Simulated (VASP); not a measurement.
Crystal: LaPSe4.

```xyz
6
Lattice="0.0000 4.2592 4.2592 4.2592 0.0000 4.2592 4.2592 4.2592 0.0000" Properties=species:S:1:pos:R:3 pbc="T T T"
La    6.3888    6.3888    6.3888
P     0.0000    0.0000    0.0000
Se    5.3366    5.3366    3.1818
Se    3.1818    5.3366    5.3366
Se    3.1818    3.1818    3.1818
Se    5.3366    3.1818    5.3366
```

The cell was generated, and may not be a known phase.

* Program: VASP 6.6.1
* Task: relaxation of cell and atoms
* Functional: PBE
* Potentials or basis: VASP PAW PBE potentials, release 64 (La, P, Se)
* Cutoff: 500 eV
* k mesh: 3 × 3 × 3
* Occupations: gaussian, width 0.15 eV
* Spin: no spin polarisation

At the start: pressure -6.7 GPa; volume 25.76 Å³/atom.

Question: How do energy, volume and symmetry change on relaxing?

Answer: Over 3 steps the energy falls by 80.5 meV/atom and the volume is 22.34 Å³/atom (-13.3 %); space group F-43m (No. 216, to 0.1 Å) before and after.

The path:
```tsv
step	energy change (eV)	largest force (eV/Å)	pressure (GPa)	volume (Å³)
1	0.0000	0.1413	-6.70	154.53
2	-0.4745	0.0247	1.18	131.67
3	-0.4832	0.0042	0.03	134.03
```

Final structure:
```
La P Se
1.0
     0.00000    4.06181    4.06181
     4.06181    0.00000    4.06181
     4.06181    4.06181    0.00000
La P Se
1 1 4
Direct
  0.75000 0.75000 0.75000
  0.00000 0.00000 0.00000
  0.37311 0.37311 0.88067
  0.88067 0.37311 0.37311
  0.37311 0.37311 0.37311
  0.37311 0.88067 0.37311
```

Caveat: the k points lie up to 0.45 Å⁻¹ apart in the final cell, too coarse for converged energies and pressures of a metal.

Cost: the PBE cell relaxation behind this (6 atoms in its input) took 2.2 min of wall time on one MPI rank of Intel Xeon (Emerald Rapids). Launch command: `mpirun -np 1 vasp_std > vasp.out`. The host was shared with other jobs.
